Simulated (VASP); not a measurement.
The system is BaAgF3.

```
CELL_PARAMETERS angstrom
4.19919 0.00000 0.00000
0.00000 4.33465 0.00000
0.00000 0.00000 4.56330
ATOMIC_POSITIONS crystal
Ba 0.50000 0.50000 0.50000
Ag 0.00000 0.00000 0.00000
F 0.00000 0.50000 0.50000
F 0.50000 0.50000 0.00000
F 0.50000 0.00000 0.50000
```

The cell was generated, and may not be a known phase.

| Property | Result |
| --- | --- |
| Program | VASP 6.6.1 |
| Task | relaxation of cell and atoms |
| Functional | PBE |
| Potentials or basis | VASP PAW PBE potentials, release 64 (Ba_sv, Ag, F) |
| Cutoff | 600 eV |
| k mesh | 3 × 3 × 3 |
| Occupations | gaussian, width 0.15 eV |
| Spin | no spin polarisation |

At the start: pressure 43.2 GPa; volume 16.61 Å³/atom.

Q: Where does the relaxation end?

A: Over 4 steps the energy falls by 866.6 meV/atom and the volume is 25.32 Å³/atom (+52.4 %); space group Pmmm (No. 47, to 0.1 Å) before, Pm-3m (No. 221, to 0.1 Å).

The path:
| step | energy change (eV) | largest force (eV/Å) | pressure (GPa) | volume (Å³) |
| --- | --- | --- | --- | --- |
| 1 | 0.0000 | 0.0000 | 43.15 | 83.06 |
| 2 | -3.8073 | 0.0000 | -6.70 | 148.90 |
| 3 | -4.3254 | 0.0000 | 0.99 | 124.09 |
| 4 | -4.3329 | 0.0000 | 0.00 | 126.58 |

Final structure:
```cif
data_structure
_symmetry_space_group_name_H-M 'P 1'
_symmetry_Int_Tables_number 1
_cell_length_a 4.9956
_cell_length_b 5.0282
_cell_length_c 5.0393
_cell_angle_alpha 90.000
_cell_angle_beta 90.000
_cell_angle_gamma 90.000
_cell_volume 126.58
loop_
_atom_site_label
_atom_site_type_symbol
_atom_site_fract_x
_atom_site_fract_y
_atom_site_fract_z
_atom_site_occupancy
Ba1 Ba 0.50000 0.50000 0.50000 1
Ag1 Ag 0.00000 0.00000 0.00000 1
F1 F 0.00000 0.50000 0.50000 1
F2 F 0.50000 0.50000 0.00000 1
F3 F 0.50000 0.00000 0.50000 1
```

Caveat: the k points lie up to 0.42 Å⁻¹ apart in the final cell; the volume moved by over 15 % at a fixed basis, so the end points are rough.

Cost: the PBE cell relaxation behind this (5 atoms in its input) took 88 s (wall time) on one MPI rank of Intel Xeon 8481C. The command was `mpirun -np 1 vasp_std > vasp.out`. The host was shared with other jobs.
